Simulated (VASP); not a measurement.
# BAs (R3m) in VASP: notebook

The runs below take BAs through single point, with PBE.

All numbers are computed with VASP 6.6.1; they aren't measurements. Logs are shortened: lines on timing, memory, paths and dates and some standing lists are left out, and cuts for length are marked.

### 1 The cell of the first run

Symmetry: R3m, No. 160, trigonal system. The conventional cell has a = 3.349 Å, b = 3.349 Å, c = 8.303 Å, α = 90.00°, β = 90.00°, γ = 120.00°. Within 2.7 Å of B (site symmetry 3m) lie 4 As at 2.06 to 2.07 Å. As (site symmetry 3m) has 4 B at 2.06 to 2.07 Å within 2.7 Å.

### 2 Single point, PBE (epitaxial 111 strain -1.0%)

INCAR

```
  PREC = Accurate
  ENCUT = 520
  EDIFF = 1E-7
  ISMEAR = -1
  SIGMA = 0.02
  LREAL = F
  LASPH = T
  NELM = 60
  ALGO = Normal
  ISIF = 2
  LWAVE = F
  LCHARG = T
  GGA = PE
  LELF = T
  LVHAR = T
  NBANDS = 11
```

KPOINTS

```
Automatic mesh
0
Gamma
  10 10 10
```

POSCAR

```
BAs
1.0
    0.0193752667      2.3873241948      2.3873241948
    2.3873241948      0.0193752667      2.3873241948
    2.3873241948      2.3873241948      0.0193752667
B As
1 1
Direct
    0.0003425248      0.0003425248      0.0003425248
    0.2496574752      0.2496574752      0.2496574752
```

Potentials or basis: VASP PAW PBE potentials, release 64 (B, As).

Command:

```sh
$ cat potpaw_PBE.64/B/POTCAR potpaw_PBE.64/As/POTCAR > POTCAR
$ mpirun -np 1 vasp_std > vasp.out
```

OUTCAR:

```text
PREC = Accurate
   ENCUT = 520
   EDIFF = 1E-7
   ISMEAR = -1
   LREAL = F
   LASPH = T
   NELM = 60
   ISIF = 2
   GGA = PE

 ion  position               nearest neighbor table
   1  0.000  0.000  0.000-   2 2.06   2 2.06   2 2.06   2 2.07
   2  0.250  0.250  0.250-   1 2.06   1 2.06   1 2.06   1 2.07

  LATTYP: Found a trigonal (rhomboedric) cell.
 ALAT       =     3.3762418490
 COS(alpha) =     0.5080991589

  Lattice vectors:

 A1 = (   0.0193752667,   2.3873241948,   2.3873241948)
 A2 = (   2.3873241948,   0.0193752667,   2.3873241948)
 A3 = (   2.3873241948,   2.3873241948,   0.0193752667)

Analysis of symmetry for initial positions (statically):
=====================================================================
 Subroutine PRICEL returns:
 Original cell was already a primitive cell.

 Routine SETGRP: Setting up the symmetry group for a
 trigonal (rhombohedral) supercell.

 Subroutine GETGRP returns: Found  6 space group operations
 (whereof  6 operations were pure point group operations)
 out of a pool of 12 trial point group operations.

The static configuration has the point symmetry C_3v.

Analysis of symmetry for dynamics (positions and initial velocities):
=====================================================================
 Subroutine PRICEL returns:
 Original cell was already a primitive cell.

 Routine SETGRP: Setting up the symmetry group for a
 trigonal (rhombohedral) supercell.

 Subroutine GETGRP returns: Found  6 space group operations
 (whereof  6 operations were pure point group operations)
 out of a pool of 12 trial point group operations.

The dynamic configuration has the point symmetry C_3v.

 Subroutine INISYM returns: Found  6 space group operations
 (whereof  6 operations are pure point group operations),
 and found     1 'primitive' translations

----------------------------------------------------------------------------------------

                                     Primitive cell

  volume of cell :      26.8810

  direct lattice vectors                    reciprocal lattice vectors
     0.019375267  2.387324195  2.387324195    -0.212006588  0.210299817  0.210299817
     2.387324195  0.019375267  2.387324195     0.210299817 -0.212006588  0.210299817
     2.387324195  2.387324195  0.019375267     0.210299817  0.210299817 -0.212006588

  length of vectors
     3.376241849  3.376241849  3.376241849     0.365238032  0.365238032  0.365238032

  position of ions in fractional coordinates (direct lattice)
     0.000342525  0.000342525  0.000342525
     0.249657475  0.249657475  0.249657475

  ion indices of the primitive-cell ions
   primitive index   ion index
                 1           1
                 2           2

----------------------------------------------------------------------------------------

 KPOINTS: Automatic mesh

Automatic generation of k-mesh.
 Grid dimensions read from file:
 generate k-points for:   10   10   10

 Generating k-lattice:

  Cartesian coordinates                     Fractional coordinates (reciprocal lattice)
    -0.021200659  0.021029982  0.021029982     0.100000000  0.000000000  0.000000000
     0.021029982 -0.021200659  0.021029982     0.000000000  0.100000000  0.000000000
     0.021029982  0.021029982 -0.021200659     0.000000000  0.000000000  0.100000000

  Length of vectors
     0.036523803  0.036523803  0.036523803

  Shift w.r.t. Gamma in fractional coordinates (k-lattice)
     0.000000000  0.000000000  0.000000000

 Subroutine IBZKPT returns following result:
 ===========================================

 Found    116 irreducible k-points:

 Following reciprocal coordinates:
            Coordinates               Weight
  0.000000  0.000000  0.000000      1.000000
  0.100000 -0.000000 -0.000000      6.000000
  0.200000 -0.000000 -0.000000      6.000000
  0.300000  0.000000  0.000000      6.000000
  0.400000  0.000000 -0.000000      6.000000
  0.500000  0.000000  0.000000      3.000000
[... 16 lines left out ...]
  0.300000  0.300000 -0.000000      6.000000
  0.400000  0.300000  0.000000     12.000000
 [... further k-points ...]
   k-points           NKPTS =    116   k-points in BZ     NKDIM =    116   number of bands    NBANDS=     11
   number of dos      NEDOS =    301   number of ions     NIONS =      2
   total plane-waves  NPLWV =  21952
   dimension x,y,z NGX =    28 NGY =   28 NGZ =   28
   dimension x,y,z NGXF=    56 NGYF=   56 NGZF=   56
   ions per type =               1   1
   NGX,Y,Z   is equivalent  to a cutoff of  13.79, 13.79, 13.79 a.u.
   NGXF,Y,Z  is equivalent  to a cutoff of  27.57, 27.57, 27.57 a.u.
 SYSTEM =  unknown system
   PREC   = accura    normal or accurate (medium, high low for compatibility)
   ISTART =      0    job   : 0-new  1-cont  2-samecut
   ICHARG =      2    charge: 1-file 2-atom 10-const
   ISPIN  =      1    spin polarized calculation?
   LNONCOLLINEAR =      F non collinear calculations
   LSORBIT =      F    spin-orbit coupling
   LASPH  =      T    aspherical Exc in radial PAW
   ENCUT  =  520.0 eV  38.22 Ry    6.18 a.u.   6.28  6.28  6.28*2*pi/ulx,y,z
   NELM   =     60;   NELMIN=  2; NELMDL= -5     # of ELM steps
   EDIFF  = 0.1E-06   stopping-criterion for ELM
   LREAL  =      F    real-space projection
   EDIFFG = 0.1E-05   stopping-criterion for IOM
   NSW    =      0    number of steps for IOM
   IBRION =     -1    ionic relax: 0-MD 1-quasi-New 2-CG
   NFREE  =      0    steps in history (QN), initial steepest desc. (CG)
   ISIF   =      2    stress and relaxation
   ISYM   =      2    0-nonsym 1-usesym 2-fastsym
   POTIM  = 0.5000    time-step for ionic-motion
   TEBEG  =    0.0;   TEEND  =   0.0 temperature during run
   PSTRESS=    0.0 pullay stress
   NELECT =       8.0000    total number of electrons
   NUPDOWN=      -1.0000    fix difference up-down
   EMIN   =  10.00;   EMAX   =-10.00  energy-range for DOS
   EFERMI =   0.00;   METHOD = LEGACY
   ISMEAR =    -1;   SIGMA  =   0.02  broadening in eV -4-tet -1-fermi 0-gaus
   EFERMI_NEDOS =   21; number of points for ismear=-14 and -15
   IALGO  =     38    algorithm
   IMIX   =      4    mixing-type and parameters
     AMIX     =   0.40;   BMIX     =  1.00
     AMIX_MAG =   1.60;   BMIX_MAG =  1.00
  volume/ion in A,a.u.               =      13.44        90.70
  Fermi-wavevector in a.u.,A,eV,Ry     =   1.093008  2.065485 16.254415  1.194666
  Thomas-Fermi vector in A             =   2.229285
   LORBIT       =      0    0 simple, 1 ext, 2 COOP (PROOUT), +10 PAW based schemes
   GGA     = PE    functional components
   LHFCALC =     F    Hartree Fock is set to
   AEXX    =    0.0000 exact exchange contribution
   IVDW    =     0    specifies the selected vdW correction
   LEPSILON=     F    determine dielectric tensor
   LRPA    =     F    only Hartree local field effects (RPA)
 non-spin polarized calculation
  energy-cutoff  :      520.00
  volume of cell :       26.88
 maximum number of plane-waves:       734
 NGX is ok and might be reduce to    28
   NGX = 13   NGY = 13   NGZ = 13

 number of electron       8.0000000 magnetization

 Free energy of the ion-electron system (eV)
  ---------------------------------------------------
  ext. energy  EPLUGINS =         0.00000000
  ---------------------------------------------------
  free energy    TOTEN  =       -11.39341450 eV

  energy without entropy =      -11.39341450  energy(sigma->0) =      -11.39341450

 E-fermi :   6.7419     XC(G=0): -10.6439

 val. band max:        6.3114724061   @ k =   0.0000   0.0000   0.0000
 cond. band min:       7.4341244240   @ k =   0.4000   0.4000  -0.0000
 fundamental gap:      1.1226520178
 Fermi energy:         6.7418633039

 k-point     1 :       0.0000    0.0000    0.0000
  band No.  band energies     occupation
      1      -9.2490      2.00000
      2       6.2121      2.00000
      3       6.3115      2.00000
      4       6.3115      2.00000
      5       9.4261      0.00000
      6       9.6374      0.00000
      7       9.6374      0.00000
      8      11.1605      0.00000
      9      15.9325      0.00000
     10      19.2860      0.00000
     11      19.2860      0.00000

 k-point     2 :       0.1000   -0.0000   -0.0000
  band No.  band energies     occupation
      1      -9.0815      2.00000
      2       4.9096      2.00000
      3       5.9147      2.00000
      4       5.9985      2.00000
      5       9.6852      0.00000
      6       9.9152      0.00000
      7      10.0426      0.00000
      8      12.0207      0.00000
      9      16.5983      0.00000
     10      18.1519      0.00000
     11      18.2238      0.00000

 k-point     3 :       0.2000   -0.0000   -0.0000
  band No.  band energies     occupation
      1      -8.5872      2.00000
      2       2.5217      2.00000
      3       5.3330      2.00000
      4       5.4035      2.00000
      5       9.5077      0.00000
      6      10.6192      0.00000
      7      10.7618      0.00000
      8      13.5969      0.00000
      9      17.3622      0.00000
     10      17.5303      0.00000
     11      17.6048      0.00000

 k-point     4 :       0.3000    0.0000    0.0000
  band No.  band energies     occupation
      1      -7.8015      2.00000
      2       0.1944      2.00000
      3       4.8233      2.00000
      4       4.8776      2.00000
      5       9.2385      0.00000
      6      11.0301      0.00000
      7      11.1433      0.00000
      8      14.8026      0.00000
      9      17.6340      0.00000
     10      17.8749      0.00000
     11      18.0388      0.00000
[... 239 lines left out ...]
 k-point    22 :      -0.2000    0.2000    0.0000
  band No.  band energies     occupation
      1      -7.5273      2.00000
      2       0.7726      2.00000
      3       2.1675      2.00000
      4       4.9376      2.00000
      5      10.1964      0.00000
      6      11.3845      0.00000
      7      12.3050      0.00000
      8      13.3185      0.00000
      9      16.1060      0.00000
     10      19.0660      0.00000
     11      20.6931      0.00000

 k-point    23 :       0.3000    0.3000   -0.0000
  band No.  band energies     occupation
      1      -7.3069      2.00000
      2       1.0473      2.00000
      3       2.9835      2.00000
      4       3.1027      2.00000
      5       7.6636      0.00000
      6       9.9457      0.00000
      7      14.8047      0.00000
      8      14.8250      0.00000
      9      17.4079      0.00000
     10      21.4499      0.00000
     11      21.5051      0.00000

 k-point    24 :       0.4000    0.3000    0.0000
  band No.  band energies     occupation
      1      -6.5651      2.00000
      2      -0.2057      2.00000
      3       2.2828      2.00000
      4       2.6831      2.00000
      5       7.9355      0.00000
      6       9.7268      0.00000
      7      15.1880      0.00000
      8      15.4497      0.00000
      9      18.4503      0.00000
     10      22.1936      0.00000
     11      22.3022      0.00000

 [... further k-points ...]
[... 5 lines left out ...]
  --------------------------------------------------------------------------------------
  -------------------------------------------------------------------------------------
  Total        0.9237782      0.9237782      0.9237782     -0.2161095     -0.2161095     -0.2161095
  in kB       55.0596527     55.0596527     55.0596527    -12.8807058    -12.8807058    -12.8807058
  external PRESSURE =      55.0596527 kB  Pullay stress =       0.0000000 kB

 VOLUME and BASIS-vectors are now :
 -----------------------------------------------------------------------------
  energy-cutoff  :      520.00
  volume of cell :       26.88
      direct lattice vectors                 reciprocal lattice vectors
     0.019375267  2.387324195  2.387324195    -0.212006588  0.210299817  0.210299817
     2.387324195  0.019375267  2.387324195     0.210299817 -0.212006588  0.210299817
     2.387324195  2.387324195  0.019375267     0.210299817  0.210299817 -0.212006588

 POSITION                                       TOTAL-FORCE (eV/Angst)
 -----------------------------------------------------------------------------------
      0.00164      0.00164      0.00164         0.008522      0.008522      0.008522
      1.19686      1.19686      1.19686        -0.008522     -0.008522     -0.008522
 -----------------------------------------------------------------------------------
    total drift:                               -0.000091     -0.000091     -0.000091

  FREE ENERGIE OF THE ION-ELECTRON SYSTEM (eV)
  ---------------------------------------------------
  free  energy   TOTEN  =       -11.3934144981 eV

  energy  without entropy=      -11.3934144981  energy(sigma->0) =      -11.39341450
```

It took 56 s on 1 thread of Intel Xeon 8259CL, shared host; peak memory 0.18 GiB.

What came out:

* Free energy: -11.3934 eV
* Pressure: 5.5 GPa
* Largest force: 0.015 eV/Å
* Band gap on the k mesh: 1.12 eV, indirect (least direct gap 3.11 eV)

Forces in eV/Å, atoms in the order of the input:
```
B    0.009  0.009  0.009
As  -0.009 -0.009 -0.009
```

Stress tensor (GPa, compression positive):
```
 5.51 -1.29 -1.29
-1.29  5.51 -1.29
-1.29 -1.29  5.51
```

Caveat: the cell differs from its parent crystal (epitaxial 111 strain -1.0%). A k mesh can miss the band edges.

### 3 Single point, PBE (epitaxial 111 strain +1.0%)

INCAR

```
SYSTEM = BAs
  PREC = Accurate
  ENCUT = 520
  EDIFF = 1E-6
  ISMEAR = -1
  SIGMA = 0.02
  LREAL = .False.
  LASPH = .True.
  NELM = 80
  ALGO = Normal
  ISIF = 2
  LWAVE = .False.
  LCHARG = .False.
  GGA = PE
  NBANDS = 11
```

KPOINTS

```
Automatic mesh
0
Gamma
  10 10 10
  0 0 0
```

POSCAR

```
BAs
1.0
   -0.0190848227      2.3967014574      2.3967014574
    2.3967014574     -0.0190848227      2.3967014574
    2.3967014574      2.3967014574     -0.0190848227
B As
1 1
Direct
   -0.0003075408     -0.0003075408     -0.0003075408
    0.2503075408      0.2503075408      0.2503075408
```

Potentials or basis: VASP PAW PBE potentials, release 64 (B, As).

Command:

```sh
$ cat potpaw_PBE.64/B/POTCAR potpaw_PBE.64/As/POTCAR > POTCAR
$ mpirun -np 1 vasp_std > vasp.out
```

Wall time 51 s (1 thread of Intel Xeon 8259CL, shared host); peak memory 0.18 GiB.

It converged, with:

- Free energy: -11.4112 eV
- Pressure: 0.3 GPa
- Largest force: 0.014 eV/Å
- Band gap on the k mesh: 1.14 eV, indirect (least direct gap 3.14 eV)

Forces in eV/Å, atoms in the order of the input:
```
B   -0.008 -0.008 -0.008
As   0.008  0.008  0.008
```

Stress tensor (GPa, compression positive):
```
0.35 1.17 1.17
1.17 0.35 1.17
1.17 1.17 0.35
```

Levels at points of the mesh, in eV from the valence-band top:
| k point | band 2 | band 3 | band 4 | band 5 | band 6 | band 7 |
| --- | --- | --- | --- | --- | --- | --- |
| (0.00, 0.00, 0.00) | -0.08 | -0.08 | 0.00 | 3.14 | 3.14 | 3.29 |
| (0.50, 0.00, 0.00) | -8.68 | -1.82 | -1.80 | 2.56 | 4.67 | 4.78 |
| (0.50, 0.50, 0.00) | -8.46 | -4.10 | -3.98 | 1.33 | 1.49 | 11.07 |
| (0.50, 0.50, 0.50) | -8.67 | -1.91 | -1.91 | 2.36 | 4.64 | 4.64 |

Caveat: the cell differs from its parent crystal (epitaxial 111 strain +1.0%). A k mesh can miss the band edges.

### 4 Single point, PBE (epitaxial 111 strain +2.0%)

INCAR

```
SYSTEM = BAs
PREC = Accurate
ENCUT = 520
EDIFF = 1E-6
ISMEAR = -1
SIGMA = 0.02
LREAL = .FALSE.
LASPH = .TRUE.
NELM = 80
ALGO = Normal
ISIF = 2
LWAVE = .FALSE.
LCHARG = .TRUE.
GGA = PE
LELF = .TRUE.
LVHAR = .TRUE.
NBANDS = 11
```

KPOINTS

```
Automatic mesh
0
G
  10 10 10
  0 0 0
```

POSCAR

```
BAs
1.0
   -0.0380339445      2.4016710116      2.4016710116
    2.4016710116     -0.0380339445      2.4016710116
    2.4016710116      2.4016710116     -0.0380339445
B As
1 1
Direct
   -0.0005846621     -0.0005846621     -0.0005846621
    0.2505846621      0.2505846621      0.2505846621
```

Command:

```sh
$ cat potpaw_PBE.64/B/POTCAR potpaw_PBE.64/As/POTCAR > POTCAR
$ mpirun -np 1 vasp_std > vasp.out
```

Wall time 57 s (1 thread of Intel Xeon 8259CL, shared host); peak memory 0.18 GiB.

The run converged. Its results:

```
Free energy            : -11.4019 eV
Pressure               : -1.9 GPa
Largest force          : 0.027 eV/Å
Band gap on the k mesh : 1.11 eV, indirect (least direct gap 3.02 eV)
```

Forces on the atoms (eV/Å):
```
B   -0.015 -0.015 -0.015
As   0.015  0.015  0.015
```

Stress tensor (GPa, compression positive):
```
-1.89  2.23  2.23
 2.23 -1.89  2.23
 2.23  2.23 -1.89
```

Levels at points of the mesh, in eV from the valence-band top:
```
           k point  band 1  band 2  band 3  band 4  band 5  band 6  band 7  band 8
(0.00, 0.00, 0.00)  -15.14   -0.14   -0.14    0.00    3.02    3.02    3.25    4.23
(0.50, 0.00, 0.00)  -12.46   -8.60   -1.82   -1.77    2.46    4.58    4.79    8.73
(0.50, 0.50, 0.00)  -11.15   -8.40   -4.12   -3.89    1.23    1.55   10.81   10.92
(0.50, 0.50, 0.50)  -12.24   -8.58   -1.99   -1.99    2.07    4.52    4.52    8.57
```

Caveat: the cell differs from its parent crystal (epitaxial 111 strain +2.0%). A k mesh can miss the band edges.

(Part 1 of 2 ends here.)
